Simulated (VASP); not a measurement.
The system is LiY2Ge2.

```
Li Y Ge
1.0
     4.43315    0.00000    0.00000
    -2.21657    3.83922    0.00000
     0.00000    0.00000    6.30074
Li Y Ge
1 2 2
Cartesian
  0.0000 0.0000 3.1504
  0.0000 2.5595 3.1504
  2.2166 1.2797 3.1504
  0.0000 0.0000 0.9409
  0.0000 0.0000 5.3598
```

The cell was generated, and may not be a known phase.

```yaml
Program: VASP 6.6.1
Task: relaxation of cell and atoms
Functional: PBE
Potentials_or_basis: VASP PAW PBE potentials, release 64 (Li_sv, Y_sv, Ge_d)
Cutoff: 600 eV
k_mesh: 6 × 6 × 4
Occupations: gaussian, width 0.1 eV
Spin: no spin polarisation
```

At the start: pressure 24.8 GPa; volume 21.45 Å³/atom.

Where does the relaxation end?

Over 13 steps the energy falls by 910.0 meV/atom and the volume is 30.25 Å³/atom (+41.1 %); space group P6/mmm (No. 191, to 0.1 Å) before and after.

The path:
| step | energy change (eV) | largest force (eV/Å) | pressure (GPa) | volume (Å³) |
| --- | --- | --- | --- | --- |
| 1 | 0.0000 | 14.2406 | 24.81 | 107.24 |
| 2 | -2.1843 | 4.6671 | 3.41 | 167.41 |
| 3 | -2.7323 | 3.7630 | 3.60 | 158.18 |
| 4 | -3.0215 | 3.2456 | 3.82 | 152.14 |
| 5 | -3.5461 | 1.6035 | 5.97 | 130.87 |
| 6 | -4.2897 | 1.3389 | 0.11 | 151.16 |
| 7 | -4.3332 | 1.3010 | -1.45 | 160.38 |
| 8 | -4.3352 | 1.3039 | -1.18 | 158.55 |
| 9 | -4.5030 | 0.6854 | -0.80 | 155.00 |
| 10 | -4.5463 | 0.2598 | -0.14 | 152.01 |
| 11 | -4.5483 | 0.0132 | -0.31 | 152.63 |
| 12 | -4.5484 | 0.0612 | -0.27 | 152.50 |
| 13 | -4.5498 | 0.0086 | -0.04 | 151.27 |

Final structure:
```
CELL_PARAMETERS angstrom
5.16639 0.00000 0.00000
-2.58320 4.47423 0.00000
0.00000 0.00000 6.54387
ATOMIC_POSITIONS crystal
Li 0.00000 0.00000 0.50000
Y 0.33333 0.66667 0.50000
Y 0.66667 0.33333 0.50000
Ge 0.00000 0.00000 0.18294
Ge 0.00000 0.00000 0.81706
```

Caveat: the cutoff is under 1.25 times the usual one of these potentials, so pressure, stress and relaxed cells hold a basis-set (Pulay) error; the volume moved by over 15 % at a fixed basis, so the end points are rough.

Run time: the PBE cell relaxation behind this (5 atoms in its input) took 12 min on one MPI rank of Intel Xeon Platinum 8488C (Sapphire Rapids). Command: `mpirun -np 1 vasp_std > vasp.out`. The host was shared with other jobs.
